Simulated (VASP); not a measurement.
# LiF (P6_3/mmc) in VASP: single point with HSE06

Aim: the single point of LiF with HSE06.

Everything below comes from runs of VASP 6.6.1. Logs are shortened: lines on timing, memory, paths and dates and some standing lists are left out, and cuts for length are marked.

## Step 1: The cell of the first run

It takes space group P6_3/mmc (No. 194, hexagonal). The conventional cell has a = 2.776 Å, b = 2.776 Å, c = 4.745 Å, α = 90.00°, β = 90.00°, γ = 120.00°. Li (site symmetry -3m) has 6 F at 1.99 Å and 2 Li at 2.37 Å within 2.6 Å. F (site symmetry -6m2) has 6 Li at 1.99 Å within 2.6 Å.

## Step 2: Single point, HSE06 (uniaxial z strain -0.8%)

File POSCAR:

```
LiF
1.0
    2.7757075637      0.0000000000      0.0000000000
   -1.3878537819      2.4038332636      0.0000000000
    0.0000000000      0.0000000000      4.7453888275
Li F
2 2
Direct
    0.0000000000      0.0000000000      0.0000000000
    0.0000000000      0.0000000000      0.5000000000
    0.3333333333      0.6666666667      0.2500000000
    0.6666666667      0.3333333333      0.7500000000
```

File INCAR.step1:

```
SYSTEM = LiF
PREC = Accurate
ENCUT = 520
EDIFF = 1E-5
ISMEAR = 0
SIGMA = 0.01
LREAL = .False.
LASPH = .True.
NELM = 80
ALGO = Normal
ISIF = 2
LWAVE = .True.
LCHARG = .False.
GGA = PE
NBANDS = 18
KPAR = 2
```

File INCAR.step2:

```
SYSTEM = LiF
PREC = Accurate
ENCUT = 520
EDIFF = 1E-6
ISMEAR = 0
SIGMA = 0.01
LREAL = .False.
LASPH = .True.
NELM = 80
ALGO = Normal
ISIF = 2
LWAVE = .False.
LCHARG = .False.
GGA = PE
LHFCALC = .True.
HFSCREEN = 0.2079
PRECFOCK = Normal
ISTART = 1
NBANDS = 18
KPAR = 2
```

File KPOINTS:

```
regular mesh
0
Gamma
  9 9 4
  0 0 0
```

Potentials or basis: VASP PAW PBE potentials, release 64 (Li_sv, F).

On the command line:

```
$ cat potpaw_PBE.64/Li_sv/POTCAR potpaw_PBE.64/F/POTCAR > POTCAR
$ cp INCAR.step1 INCAR
$ mpirun -np 2 vasp_std > vasp.out
$ cp INCAR.step2 INCAR
$ mpirun -np 2 vasp_std > vasp.out
```

OUTCAR:

```text
SYSTEM = LiF
   PREC = Accurate
   ENCUT = 520
   EDIFF = 1E-6
   ISMEAR = 0
   LREAL = .False.
   LASPH = .True.
   NELM = 80
   ISIF = 2
   GGA = PE
   LHFCALC = .True.
   HFSCREEN = 0.2079
   PRECFOCK = Normal
   ISTART = 1

 ion  position               nearest neighbor table
   1  0.000  0.000  0.000-   3 1.99   4 1.99   3 1.99   4 1.99   4 1.99   3 1.99   2 2.37   2 2.37

   2  0.000  0.000  0.500-   3 1.99   4 1.99   3 1.99   4 1.99   4 1.99   3 1.99   1 2.37   1 2.37

   3  0.333  0.667  0.250-   1 1.99   2 1.99   1 1.99   2 1.99   1 1.99   2 1.99
   4  0.667  0.333  0.750-   1 1.99   2 1.99   1 1.99   2 1.99   1 1.99   2 1.99

  LATTYP: Found a hexagonal cell.
 ALAT       =     2.7757075637
 C/A-ratio  =     1.7096141141

  Lattice vectors:

 A1 = (   2.7757075637,   0.0000000000,   0.0000000000)
 A2 = (  -1.3878537819,   2.4038332636,   0.0000000000)
 A3 = (   0.0000000000,   0.0000000000,   4.7453888275)

Analysis of symmetry for initial positions (statically):
=====================================================================
 Subroutine PRICEL returns:
 Original cell was already a primitive cell.

 Routine SETGRP: Setting up the symmetry group for a
 hexagonal supercell.

 Subroutine GETGRP returns: Found 24 space group operations
 (whereof 12 operations were pure point group operations)
 out of a pool of 24 trial point group operations.

The static configuration has the point symmetry D_3d.
 The point group associated with its full space group is D_6h.

Analysis of symmetry for dynamics (positions and initial velocities):
=====================================================================
 Subroutine PRICEL returns:
 Original cell was already a primitive cell.

 Routine SETGRP: Setting up the symmetry group for a
 hexagonal supercell.

 Subroutine GETGRP returns: Found 24 space group operations
 (whereof 12 operations were pure point group operations)
 out of a pool of 24 trial point group operations.

The dynamic configuration has the point symmetry D_3d.
 The point group associated with its full space group is D_6h.

 Subroutine INISYM returns: Found 24 space group operations
 (whereof 12 operations are pure point group operations),
 and found     1 'primitive' translations

----------------------------------------------------------------------------------------

                                     Primitive cell

  volume of cell :      31.6628

  direct lattice vectors                    reciprocal lattice vectors
     2.775707564  0.000000000  0.000000000     0.360268500  0.208001115  0.000000000
    -1.387853782  2.403833264  0.000000000     0.000000000  0.416002231  0.000000000
     0.000000000  0.000000000  4.745388828     0.000000000  0.000000000  0.210730888

  length of vectors
     2.775707564  2.775707564  4.745388828     0.416002231  0.416002231  0.210730888

  position of ions in fractional coordinates (direct lattice)
     0.000000000  0.000000000  0.000000000
     0.000000000  0.000000000  0.500000000
     0.333333333  0.666666667  0.250000000
     0.666666667  0.333333333  0.750000000

  ion indices of the primitive-cell ions
   primitive index   ion index
                 1           1
                 2           2
                 3           3
                 4           4

----------------------------------------------------------------------------------------

 KPOINTS: regular mesh

Automatic generation of k-mesh.
 Grid dimensions read from file:
 generate k-points for:    9    9    4

 Generating k-lattice:

  Cartesian coordinates                     Fractional coordinates (reciprocal lattice)
     0.040029833  0.023111235  0.000000000     0.111111111 -0.000000000  0.000000000
     0.000000000  0.046222470  0.000000000     0.000000000  0.111111111  0.000000000
     0.000000000  0.000000000  0.052682722     0.000000000  0.000000000  0.250000000

  Length of vectors
     0.046222470  0.046222470  0.052682722

  Shift w.r.t. Gamma in fractional coordinates (k-lattice)
     0.000000000  0.000000000  0.000000000

 Subroutine IBZKPT returns following result:
 ===========================================

 Found     36 irreducible k-points:

 Following reciprocal coordinates:
            Coordinates               Weight
  0.000000  0.000000  0.000000      1.000000
  0.111111 -0.000000  0.000000      6.000000
  0.222222  0.000000  0.000000      6.000000
  0.333333  0.000000  0.000000      6.000000
  0.444444  0.000000  0.000000      6.000000
  0.111111  0.111111  0.000000      6.000000
[... 16 lines left out ...]
  0.333333  0.222222  0.250000     24.000000
  0.333333  0.333333  0.250000      4.000000
 [... further k-points ...]
   k-points           NKPTS =     36   k-points in BZ     NKDIM =    324   number of bands    NBANDS=     18
   number of dos      NEDOS =    301   number of ions     NIONS =      4
   total plane-waves  NPLWV =  20736
   dimension x,y,z NGX =    24 NGY =   24 NGZ =   36
   dimension x,y,z NGXF=    48 NGYF=   48 NGZF=   72
   ions per type =               2   2
   NGX,Y,Z   is equivalent  to a cutoff of  14.37, 14.37, 12.61 a.u.
   NGXF,Y,Z  is equivalent  to a cutoff of  28.75, 28.75, 25.22 a.u.
 SYSTEM =  LiF
   PREC   = accura    normal or accurate (medium, high low for compatibility)
   ISTART =      1    job   : 0-new  1-cont  2-samecut
   ICHARG =      0    charge: 1-file 2-atom 10-const
   ISPIN  =      1    spin polarized calculation?
   LNONCOLLINEAR =      F non collinear calculations
   LSORBIT =      F    spin-orbit coupling
   LASPH  =      T    aspherical Exc in radial PAW
   ENCUT  =  520.0 eV  38.22 Ry    6.18 a.u.   5.16  5.16  8.82*2*pi/ulx,y,z
   NELM   =     80;   NELMIN=  2; NELMDL=  0     # of ELM steps
   EDIFF  = 0.1E-05   stopping-criterion for ELM
   LREAL  =      F    real-space projection
   EDIFFG = 0.1E-04   stopping-criterion for IOM
   NSW    =      0    number of steps for IOM
   IBRION =     -1    ionic relax: 0-MD 1-quasi-New 2-CG
   NFREE  =      0    steps in history (QN), initial steepest desc. (CG)
   ISIF   =      2    stress and relaxation
   ISYM   =      3    0-nonsym 1-usesym 2-fastsym
   POTIM  = 0.5000    time-step for ionic-motion
   TEBEG  =    0.0;   TEEND  =   0.0 temperature during run
   PSTRESS=    0.0 pullay stress
   NELECT =      20.0000    total number of electrons
   NUPDOWN=      -1.0000    fix difference up-down
   EMIN   =  10.00;   EMAX   =-10.00  energy-range for DOS
   EFERMI =   0.00;   METHOD = LEGACY
   ISMEAR =     0;   SIGMA  =   0.01  broadening in eV -4-tet -1-fermi 0-gaus
   EFERMI_NEDOS =   21; number of points for ismear=-14 and -15
   IALGO  =     38    algorithm
   IMIX   =      1    mixing-type and parameters
     AMIX     =   0.40;   BMIX     =  1.00
     AMIX_MAG =   1.60;   BMIX_MAG =  1.00
  volume/ion in A,a.u.               =       7.92        53.42
  Fermi-wavevector in a.u.,A,eV,Ry     =   1.404650  2.654404 26.844872  1.973042
  Thomas-Fermi vector in A             =   2.527191
   LORBIT       =      0    0 simple, 1 ext, 2 COOP (PROOUT), +10 PAW based schemes
   GGA     = PE    functional components
   LHFCALC =     T    Hartree Fock is set to
   PRECFOCK=normal    Normal, Fast or Accurate (Low or Medium for compatibility)
   ENCUT4O =  -1.0   cutoff for four orbital integrals eV
   NKREDX  =     1    reduce k-point grid by
   NKREDY  =     1    reduce k-point grid by
   NKREDZ  =     1    reduce k-point grid by
   AEXX    =    0.2500 exact exchange contribution
   HFSCREEN=    0.2079 screening length (either q_TF or 0.3 A-1)
   HFSCREENC=   0.2079 screening length for correlation (either q_TF or 0.3 A-1)
   ENCUTFOCK=  -1.0 apply spherical cutoff to Coloumb kernel
   IVDW    =     0    specifies the selected vdW correction
   LEPSILON=     F    determine dielectric tensor
   LRPA    =     F    only Hartree local field effects (RPA)
 non-spin polarized calculation
 Gauss-broadening in eV      SIGMA  =   0.01
  energy-cutoff  :      520.00
  volume of cell :       31.66
 maximum number of plane-waves:       864
 NGX is ok and might be reduce to    24

 number of electron      19.9999987 magnetization

 Free energy of the ion-electron system (eV)
  ---------------------------------------------------
  ext. energy  EPLUGINS =         0.00000000
  ---------------------------------------------------
  free energy    TOTEN  =       -22.59017542 eV

  energy without entropy =      -22.59017542  energy(sigma->0) =      -22.59017542

 E-fermi :  -2.3626     XC(G=0):  -8.2832

 val. band max:       -2.4570194355   @ k =   0.0000   0.0000   0.0000
 cond. band min:       9.1696510392   @ k =   0.0000   0.0000   0.0000
 fundamental gap:     11.6266704747
 Fermi energy:        -2.3626039116

 k-point     1 :       0.0000    0.0000    0.0000
  band No.  band energies     occupation
      1     -45.6046      2.00000
      2     -45.5005      2.00000
      3     -24.2053      2.00000
      4     -23.8125      2.00000
      5      -5.3096      2.00000
      6      -2.7129      2.00000
[... 10 lines left out ...]
     17      23.5888      0.00000
     18      23.5888      0.00000

 k-point     2 :       0.1111   -0.0000    0.0000
  band No.  band energies     occupation
      1     -45.5980      2.00000
      2     -45.4957      2.00000
      3     -24.1534      2.00000
      4     -23.7643      2.00000
      5      -5.2433      2.00000
      6      -3.0748      2.00000
[... 10 lines left out ...]
     17      22.5673      0.00000
     18      22.6392      0.00000

 k-point     3 :       0.2222    0.0000    0.0000
  band No.  band energies     occupation
      1     -45.5810      2.00000
      2     -45.4842      2.00000
      3     -24.0152      2.00000
      4     -23.6437      2.00000
      5      -5.0498      2.00000
      6      -3.9500      2.00000
[... 10 lines left out ...]
     17      20.5941      0.00000
     18      21.0249      0.00000

 k-point     4 :       0.3333    0.0000    0.0000
  band No.  band energies     occupation
      1     -45.5617      2.00000
      2     -45.4710      2.00000
      3     -23.8405      2.00000
      4     -23.5128      2.00000
      5      -4.7734      2.00000
      6      -4.7624      2.00000
[... 10 lines left out ...]
     17      19.8728      0.00000
     18      20.8395      0.00000

 k-point     5 :       0.4444    0.0000    0.0000
  band No.  band energies     occupation
      1     -45.5491      2.00000
      2     -45.4623      2.00000
      3     -23.7119      2.00000
      4     -23.4355      2.00000
      5      -5.2169      2.00000
      6      -5.0153      2.00000
[... 10 lines left out ...]
     17      19.2775      0.00000
     18      20.9698      0.00000

 k-point     6 :       0.1111    0.1111    0.0000
  band No.  band energies     occupation
      1     -45.5862      2.00000
      2     -45.4877      2.00000
      3     -24.0580      2.00000
      4     -23.6803      2.00000
      5      -5.1120      2.00000
      6      -3.6606      2.00000
[... 307 lines left out ...]
 k-point    21 :       0.4444    0.1111    0.2500
  band No.  band energies     occupation
      1     -45.5332      2.00000
      2     -45.4727      2.00000
      3     -23.6283      2.00000
      4     -23.4640      2.00000
      5      -5.3101      2.00000
      6      -5.2960      2.00000
[... 10 lines left out ...]
     17      20.2877      0.00000
     18      21.3259      0.00000

 k-point    22 :       0.2222    0.2222    0.2500
  band No.  band energies     occupation
      1     -45.5404      2.00000
      2     -45.4782      2.00000
      3     -23.7021      2.00000
      4     -23.5153      2.00000
      5      -5.0719      2.00000
      6      -4.6811      2.00000
[... 10 lines left out ...]
     17      21.0935      0.00000
     18      22.7412      0.00000

 k-point    23 :       0.3333    0.2222    0.2500
  band No.  band energies     occupation
      1     -45.5312      2.00000
      2     -45.4711      2.00000
      3     -23.5848      2.00000
      4     -23.4715      2.00000
      5      -5.1502      2.00000
      6      -4.9862      2.00000
[... 10 lines left out ...]
     17      21.0959      0.00000
     18      22.7466      0.00000

 k-point    24 :       0.3333    0.3333    0.2500
  band No.  band energies     occupation
      1     -45.5280      2.00000
      2     -45.4687      2.00000
      3     -23.5000      2.00000
      4     -23.5000      2.00000
      5      -4.9292      2.00000
      6      -4.9292      2.00000
[... 10 lines left out ...]
     17      21.3081      0.00000
     18      24.2344      0.00000

 [... further k-points ...]

------------------------ aborting loop because EDIFF is reached ----------------------------------------

  FORCE on cell =-STRESS in cart. coord.  units (eV):
  Direction    XX          YY          ZZ          XY          YZ          ZX
  --------------------------------------------------------------------------------------
  -------------------------------------------------------------------------------------
  Total        0.2415547      0.2415547      0.5362435     -0.0000000      0.0000000      0.0000000
  in kB       12.2229535     12.2229535     27.1345579     -0.0000000      0.0000000      0.0000000
  external PRESSURE =      17.1934883 kB  Pullay stress =       0.0000000 kB

 VOLUME and BASIS-vectors are now :
 -----------------------------------------------------------------------------
  energy-cutoff  :      520.00
  volume of cell :       31.66
      direct lattice vectors                 reciprocal lattice vectors
     2.775707564  0.000000000  0.000000000     0.360268500  0.208001115  0.000000000
    -1.387853782  2.403833264  0.000000000     0.000000000  0.416002231  0.000000000
     0.000000000  0.000000000  4.745388828     0.000000000  0.000000000  0.210730888

 POSITION                                       TOTAL-FORCE (eV/Angst)
 -----------------------------------------------------------------------------------
      0.00000      0.00000      0.00000         0.000000      0.000000      0.000000
      0.00000      0.00000      2.37269         0.000000      0.000000      0.000000
     -0.00000      1.60256      1.18635        -0.000000      0.000000      0.000000
      1.38785      0.80128      3.55904        -0.000000      0.000000     -0.000000
 -----------------------------------------------------------------------------------
    total drift:                               -0.000000      0.000000      0.000000

  FREE ENERGIE OF THE ION-ELECTRON SYSTEM (eV)
  ---------------------------------------------------
  free  energy   TOTEN  =       -22.5901754245 eV

  energy  without entropy=      -22.5901754245  energy(sigma->0) =      -22.59017542
```

Wall time 36 min (2 MPI ranks of Intel Xeon Platinum 8259CL at 2.50GHz (Skylake/Cascade Lake), shared host); peak memory 0.27 GiB.

Results:

* Free energy: -22.5902 eV
* Band gap on the k mesh: 11.63 eV

Levels at points of the mesh, in eV from the valence-band top:
```tsv
k point	band 8	band 9	band 10	band 11	band 12	band 13
(0.00, 0.00, 0.00)	-0.20	0.00	0.00	11.63	13.24	19.39
(0.00, 0.00, 0.50)	-0.10	-0.10	-0.10	12.95	12.95	19.98
```

Caveat: the cell differs from its parent crystal (uniaxial z strain -0.8%); the cutoff is under 1.25 times the usual one of these potentials, so pressure, stress and relaxed cells hold a basis-set (Pulay) error; the PAW data sets were made with another functional, which shifts forces and pressure a little. A k mesh can miss the band edges.
